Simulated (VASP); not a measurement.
# Al32NO47 (a cell with a defect) in VASP: single point with PBE

Aim: the single point of Al32NO47 (a cell with a defect) with PBE.

Program: VASP 6.6.1. These are calculated values, not measurements. Logs are shortened: lines on timing, memory, paths and dates and some standing lists are left out, and cuts for length are marked.

## 1. The cell of the first run

The cell holds a defect, 80 atoms: a = 10.361 Å, b = 10.361 Å, c = 10.361 Å, α = 55.29°, β = 55.29°, γ = 55.29°.

## 2. Single point, PBE, collinear spin, ferromagnetic start

INCAR reads:

```
SYSTEM = Al32NO47
  ALGO = Normal
  EDIFF = 1E-6
  ENCUT = 520
  GGA = PE
  GGA_COMPAT = .FALSE.
  ISIF = 2
  ISMEAR = 0
  ISPIN = 2
  LASPH = .TRUE.
  LCHARG = .FALSE.
  LORBIT = 11
  LREAL = Auto
  LWAVE = .FALSE.
  MAGMOM = 0 0 0 0 0 0 0 0 0 0 0 0 0 0 0 0 0 0 0 0 0 0 0 0 0 0 0 0 0 0 0 0 0 0 0 0.01 0 0 0 0.07 0 0.01 0 0.01 0 0.06 0 0 0 0.01 0 0 0 0 0 0 0.05 0.01 0.07 0 0.06 0 0 0.05 0.01 0.01 0 0.07 0 0 0 0.01 0 0 0.01 0 0.01 0.02 0.07 1.09
  NBANDS = 242
  NELECT = 382.0
  NELM = 200
  NUPDOWN = 2.0
  PREC = Accurate
  SIGMA = 0.01
```

KPOINTS reads:

```
k-points
0
G
  1 1 1
  0 0 0
```

POSCAR reads:

```
Al32NO47
1.0
    4.8078835217      2.7758328471      8.7484141900
   -4.8078835212      2.7758328488      8.7484141892
    0.0000000017     -5.5516656896      8.7484141908
Al O N
32 47 1
Direct
    0.3220081674      0.3211197714      0.3243613308
    0.4109319427      0.4326934055      0.4257473908
    0.0735026140      0.0741184618      0.0738336273
    0.1806128241      0.1739141320      0.1738802843
    0.3238116821      0.3248975224      0.8218562313
    0.4251327348      0.4252666459      0.9280558677
    0.0758701134      0.0717260544      0.5745692768
    0.1733482695      0.1755668778      0.6784169926
    0.3229782431      0.8241332268      0.3250615301
    0.4260014000      0.9246998901      0.4269256051
    0.0745680144      0.5735132757      0.0735772974
    0.1746395503      0.6765730999      0.1766241997
    0.3229623017      0.8219097207      0.8248699338
    0.4246628597      0.9237976499      0.9281055522
    0.0685873129      0.5762586516      0.5762448086
    0.1757027848      0.6763078414      0.6760263927
    0.8382847218      0.3244184967      0.3174520607
    0.9272355931      0.4257708529      0.4290335720
    0.5737378413      0.0724812793      0.0765585343
    0.6756081965      0.1760351116      0.1766126854
    0.8232009949      0.3232094988      0.8254442739
    0.9262299332      0.4250837765      0.9260025046
    0.5661116063      0.0673120099      0.5800742264
    0.6830993573      0.1700694284      0.6827922461
    0.8240732345      0.8220852603      0.3248757654
    0.9254054496      0.9282592434      0.4252664904
    0.5738903031      0.5734789265      0.0739234430
    0.6753035684      0.6762320750      0.1766528406
    0.8245346615      0.8220506550      0.8263326922
    0.9262545739      0.9252751219      0.9282239329
    0.5735892541      0.5735410040      0.5741067474
    0.6754810333      0.6735727909      0.6776610262
    0.2228722516      0.0274391239      0.3747536288
    0.4715641901      0.1239448301      0.2787481501
    0.0321822722      0.3733583721      0.2211249712
    0.3777216162      0.2210364749      0.0255128452
    0.1246215812      0.2767188546      0.4734196605
    0.2778393143      0.4708750726      0.1259747740
    0.2221618620      0.0274508380      0.8756354151
    0.4744141114      0.1269150901      0.7725641527
    0.0263301473      0.3753861300      0.7227086770
    0.3719437830      0.2210709687      0.5292412328
    0.1258635935      0.2778524671      0.9710822468
    0.2745423428      0.4730485188      0.6256491865
    0.2170342893      0.5290237362      0.3767899739
    0.4700734732      0.6255680352      0.2775866814
    0.0259016227      0.8758841525      0.2230636164
    0.3740255275      0.7206410865      0.0298263811
    0.1233438027      0.7790542123      0.4722946568
    0.2794979203      0.9715934010      0.1242396852
    0.2233163012      0.5270749444      0.8742517061
    0.4715218438      0.6228241338      0.7785677496
    0.0270523712      0.8745123667      0.7226884370
    0.3751290023      0.7205707353      0.5283323409
    0.1246035147      0.7770430674      0.9731040588
    0.2778394962      0.9701218986      0.6261235760
    0.7178353237      0.0342112920      0.3777142324
    0.9746573007      0.1244918070      0.2771073220
    0.5263371472      0.3749661552      0.2225730551
    0.8740626165      0.2218158867      0.0295939108
    0.7791175858      0.4725626914      0.1245903308
    0.7227017307      0.0251431877      0.8787989477
    0.9713725674      0.1240239570      0.7800235558
    0.5313812247      0.3724299683      0.7159225194
    0.8772760230      0.2209181960      0.5290675348
    0.6243368312      0.2778500739      0.9719498000
    0.7776515495      0.4713896117      0.6261914920
    0.7228817295      0.5275757828      0.3751607894
    0.9713737841      0.6241644874      0.2792701666
    0.5283959961      0.8738516520      0.2226460016
    0.8751872232      0.7203147952      0.0294951902
    0.6248698063      0.7781887560      0.4722932369
    0.7776934625      0.9715732449      0.1273137794
    0.7208105936      0.5274914213      0.8762952041
    0.9696974892      0.6259042728      0.7785600210
    0.5264990390      0.8713361521      0.7250094020
    0.8714953285      0.7246160448      0.5291026887
    0.6245986468      0.7787036312      0.9714446237
    0.7748074433      0.9775312252      0.6232593719
    0.6246143884      0.2949828958      0.4551392891
```

Potentials or basis: VASP PAW PBE potentials, release 64 (Al, O, N).

Command:

```
> cat potpaw_PBE.64/Al/POTCAR potpaw_PBE.64/O/POTCAR potpaw_PBE.64/N/POTCAR > POTCAR
> mpirun -np 1 vasp_gam > vasp.out
```

OUTCAR:

```text
SYSTEM = Al32NO47
   EDIFF = 1E-6
   ENCUT = 520
   GGA = PE
   ISIF = 2
   ISMEAR = 0
   ISPIN = 2
   LASPH = .TRUE.
   LORBIT = 11
   LREAL = Auto
   NELECT = 382.0
   NELM = 200
   NUPDOWN = 2.0
   PREC = Accurate

 ion  position               nearest neighbor table
   1  0.322  0.321  0.324-  37 1.86  34 1.86  38 1.86  42 2.00  59 2.01  45 2.03   2 2.64  20 2.83
                             8 2.83  12 2.84  18 3.21   6 3.23  10 3.23
   2  0.411  0.433  0.426-  44 1.86  46 1.89  45 1.89  80 1.93  42 1.99  59 1.99   1 2.64  15 2.75
                            27 2.83  23 2.93   9 3.23   5 3.26
   3  0.074  0.074  0.074-  60 1.87  39 1.87  47 1.88  58 1.99  43 1.99  50 2.00   4 2.69  22 2.81
                            26 2.81  14 2.81   8 3.24  12 3.25  20 3.25
   4  0.181  0.174  0.174-  36 1.87  33 1.87  35 1.88  50 1.97  58 2.00  43 2.00   3 2.69  17 2.75
                             9 2.80   5 2.82  19 3.22  11 3.26   7 3.27
   5  0.324  0.325  0.822-  44 1.87  43 1.87  40 1.88  51 1.98  64 1.99  36 2.00   6 2.69  16 2.81
                             4 2.82  24 2.87  22 3.25   2 3.26  14 3.28
   6  0.425  0.425  0.928-  38 1.86  52 1.87  66 1.87  36 1.98  51 1.99  64 2.07   5 2.69  11 2.81
                            19 2.83  31 2.83   1 3.23  13 3.24  21 3.25
   7  0.076  0.072  0.575-  65 1.87  53 1.87  33 1.87  56 1.97  37 1.99  63 2.00   8 2.67  10 2.80
                            30 2.83  18 2.83  24 3.20  16 3.24   4 3.27
   8  0.173  0.176  0.678-  42 1.87  39 1.87  41 1.87  63 1.97  37 1.99  56 2.00   7 2.67  21 2.80
                            13 2.83   1 2.83  23 3.20   3 3.24  15 3.27
   9  0.323  0.824  0.325-  49 1.88  46 1.88  50 1.88  33 1.98  54 1.99  70 1.99  10 2.67   4 2.80
                            16 2.81  28 2.82   2 3.23  26 3.25  14 3.25
  10  0.426  0.925  0.427-  72 1.87  56 1.87  34 1.88  33 1.99  70 1.99  54 1.99   9 2.67   7 2.80
                            19 2.81  31 2.81   1 3.23  13 3.25  25 3.25
  11  0.075  0.574  0.074-  35 1.87  71 1.87  51 1.88  55 1.98  38 1.99  69 2.00  12 2.68   6 2.81
                            30 2.81  18 2.84  16 3.25  28 3.26   4 3.26
  12  0.175  0.677  0.177-  45 1.87  48 1.87  47 1.88  55 1.98  69 1.99  38 2.00  11 2.68  25 2.81
                            13 2.81   1 2.84   3 3.25  27 3.26  15 3.26
  13  0.323  0.822  0.825-  55 1.87  56 1.87  52 1.88  76 1.98  48 2.00  39 2.01  14 2.68  12 2.81
                            32 2.82   8 2.83  30 3.24   6 3.24  10 3.25
  14  0.425  0.924  0.928-  50 1.86  78 1.87  40 1.93  48 1.98  39 1.98  76 1.99  13 2.68  23 2.78
                            27 2.81   3 2.81   9 3.25  29 3.27   5 3.28
  15  0.069  0.576  0.576-  77 1.86  41 1.87  45 1.88  75 1.97  44 2.00  49 2.00  16 2.69   2 2.75
                            22 2.80  26 2.82  32 3.22  12 3.26   8 3.27
  16  0.176  0.676  0.676-  54 1.87  53 1.87  51 1.88  44 1.99  49 1.99  75 2.00  15 2.69   9 2.81
                             5 2.81  29 2.81   7 3.24  11 3.25  31 3.25
  17  0.838  0.324  0.317-  58 1.86  61 1.89  35 1.89  80 1.93  65 1.99  68 1.99  18 2.64   4 2.75
                            28 2.83  24 2.93  22 3.23  26 3.26
  18  0.927  0.426  0.429-  37 1.86  67 1.86  69 1.86  65 2.00  68 2.01  35 2.03  17 2.64  31 2.83
                             7 2.83  11 2.84   1 3.21  25 3.23  21 3.23
[... 419 lines left out ...]
      1     -13.1980      1.00000
      2     -12.2864      1.00000
      3     -12.2416      1.00000
      4     -12.1944      1.00000
      5     -12.1306      1.00000
      6     -12.1187      1.00000
[... 195 lines left out ...]
    202      15.0365      0.00000
    203      15.0713      0.00000
 Fermi energy:         5.9977494139

 spin component 2

 k-point     1 :       0.0000    0.0000    0.0000
  band No.  band energies     occupation
      1     -13.1764      1.00000
      2     -12.2677      1.00000
      3     -12.2172      1.00000
      4     -12.1679      1.00000
      5     -12.1138      1.00000
      6     -12.0948      1.00000
[... 195 lines left out ...]
    202      15.0519      0.00000
    203      15.1066      0.00000
 [bands above 203 left out]

------------------------ aborting loop because EDIFF is reached ----------------------------------------

  FORCE on cell =-STRESS in cart. coord.  units (eV):
  Direction    XX          YY          ZZ          XY          YZ          ZX
  --------------------------------------------------------------------------------------
  -------------------------------------------------------------------------------------
  Total       -6.9658909     -8.3011566     -8.7001081      1.1561668      1.4233972      2.4729937
  in kB      -15.9316009    -18.9854701    -19.8979070      2.6442544      3.2554338      5.6559525
  external PRESSURE =     -18.2716593 kB  Pullay stress =       0.0000000 kB

 VOLUME and BASIS-vectors are now :
 -----------------------------------------------------------------------------
  energy-cutoff  :      520.00
  volume of cell :      700.53
      direct lattice vectors                 reciprocal lattice vectors
     4.807883522  2.775832847  8.748414190     0.103995864  0.060042040  0.038102144
    -4.807883521  2.775832849  8.748414189    -0.103995864  0.060042040  0.038102144
     0.000000002 -5.551665690  8.748414191    -0.000000000 -0.120084080  0.038102144

 POSITION                                       TOTAL-FORCE (eV/Angst)
 -----------------------------------------------------------------------------------
      0.00427     -0.01553      8.46400        -0.002269      0.005142     -0.008362
     -0.10463     -0.02184     11.10500         0.009979      0.004323      0.012203
     -0.00296     -0.00013      1.93738        -0.001260     -0.001268     -0.005214
      0.03221      0.01878      4.62273         0.002024      0.000245      0.008420
     -0.00522     -2.76196     12.86512         0.004137     -0.002699     -0.005879
     -0.00064     -2.79169     15.55866         0.000685      0.002360      0.006283
[... 72 lines left out ...]
     -0.97467      1.40407     20.78272         0.002572      0.001421     -0.001016
      1.58483      0.02587     12.02676        -0.001292      0.000633      0.001666
 -----------------------------------------------------------------------------------
    total drift:                                0.009671     -0.020100     -0.014201

  FREE ENERGIE OF THE ION-ELECTRON SYSTEM (eV)
  ---------------------------------------------------
  free  energy   TOTEN  =      -602.3718618728 eV

  energy  without entropy=     -602.3718618728  energy(sigma->0) =     -602.37186187

 total charge

# of ion       s       p       d       tot
------------------------------------------
    1        0.306   0.387   0.000   0.693
    2        0.315   0.407   0.000   0.722
    3        0.304   0.384   0.000   0.689
    4        0.305   0.386   0.000   0.691
    5        0.303   0.384   0.000   0.687
    6        0.305   0.384   0.000   0.689
[... 72 lines left out ...]
   79        1.548   3.593   0.000   5.141
   80        1.290   2.344   0.000   3.634
--------------------------------------------------
tot         83.724 184.986   0.000 268.709

 magnetization (x)

# of ion       s       p       d       tot
------------------------------------------
    1       -0.000   0.000   0.000  -0.000
    2       -0.003  -0.002   0.000  -0.006
    3       -0.000  -0.000   0.000  -0.000
    4       -0.000   0.000   0.000   0.000
    5       -0.000  -0.000   0.000  -0.001
    6        0.000   0.001   0.000   0.001
[... 72 lines left out ...]
   79        0.001   0.060   0.000   0.061
   80        0.025   0.890   0.000   0.915
--------------------------------------------------
tot          0.025   1.470   0.000   1.496
```

Wall time 25 min (1 thread of Intel Xeon 8259CL, shared host); peak memory 1.3 GiB.

What came out:

| Property | Result |
| --- | --- |
| Free energy | -602.3719 eV |
| Largest force | 0.019 eV/Å |
| Net moment | 2.00 μB per cell |
| Site moments | Al -0.00, -0.01, +0.00 (each value once); O +0.00, -0.00, +0.01, +0.06, +0.05 (each value once); N +0.92 μB |
| Valence electrons inside the program's atomic spheres | Al 0.69, 0.72, 0.70 (each value once); O 5.17, 5.18, 5.14, 5.15, 5.19 (each value once); N 3.63 |

Forces on the atoms (eV/Å):
```
Al  -0.002  0.005 -0.008
Al   0.010  0.004  0.012
Al  -0.001 -0.001 -0.005
Al   0.002  0.000  0.008
Al   0.004 -0.003 -0.006
Al   0.001  0.002  0.006
Al   0.001 -0.001 -0.008
Al  -0.001 -0.001  0.007
Al   0.000  0.004 -0.009
Al   0.001  0.001  0.008
Al   0.000  0.001 -0.008
Al   0.000 -0.001  0.010
Al   0.002  0.003 -0.007
Al   0.001  0.001  0.009
Al   0.001  0.000 -0.010
Al   0.000 -0.002  0.004
Al  -0.007 -0.009 -0.015
Al  -0.005  0.005  0.007
Al   0.002  0.002 -0.010
Al   0.001  0.002  0.006
Al  -0.001 -0.002 -0.007
Al  -0.005 -0.001  0.010
Al  -0.006  0.003 -0.004
Al  -0.001  0.003  0.007
Al  -0.002  0.002 -0.007
Al  -0.001  0.000  0.006
Al   0.002  0.000 -0.009
Al  -0.001  0.000  0.009
Al   0.000 -0.001 -0.007
Al  -0.003 -0.002  0.007
Al   0.000 -0.001 -0.008
Al  -0.002 -0.001  0.011
O   -0.007 -0.001  0.000
O   -0.001 -0.005  0.000
O    0.002  0.005  0.002
O    0.000 -0.002  0.000
O    0.001 -0.001  0.000
O    0.003 -0.001  0.001
O   -0.005  0.003  0.000
O    0.002 -0.004 -0.001
O    0.004  0.003 -0.001
O    0.003  0.002  0.001
O    0.000  0.003  0.000
O    0.002  0.000  0.002
O   -0.003  0.002 -0.001
O    0.002 -0.005  0.001
O    0.000 -0.001  0.000
O   -0.001 -0.005 -0.002
O   -0.003  0.002  0.000
O    0.002  0.000  0.002
O   -0.003 -0.001  0.000
O   -0.002 -0.004  0.000
O   -0.001  0.004  0.000
O    0.004 -0.003 -0.001
O    0.000  0.001  0.000
O    0.003  0.000  0.000
O    0.002 -0.002  0.002
O   -0.001  0.000  0.002
O   -0.003  0.003 -0.007
O    0.002 -0.003  0.001
O    0.005 -0.002 -0.001
O   -0.002  0.002  0.002
O    0.000 -0.003 -0.001
O   -0.001 -0.002 -0.001
O   -0.003 -0.002 -0.004
O    0.001  0.002  0.000
O    0.002  0.000  0.002
O   -0.004  0.002  0.006
O    0.001 -0.004 -0.001
O    0.000  0.001  0.001
O    0.004 -0.004  0.002
O   -0.002  0.000  0.001
O    0.004  0.000  0.000
O   -0.002  0.000 -0.002
O    0.001 -0.001 -0.001
O    0.000  0.003 -0.003
O    0.001 -0.002  0.001
O   -0.001  0.001 -0.001
O    0.003  0.001 -0.001
N   -0.001  0.001  0.002
```

Caveat: the k points lie up to 0.79 Å⁻¹ apart; the cell carries a net charge on a neutralising background, which shifts energy and pressure; the cell is charged against a uniform background, so pressure and absolute levels hang on convention; the total moment is fixed, so each spin has its own Fermi level and the state may be an excited one.
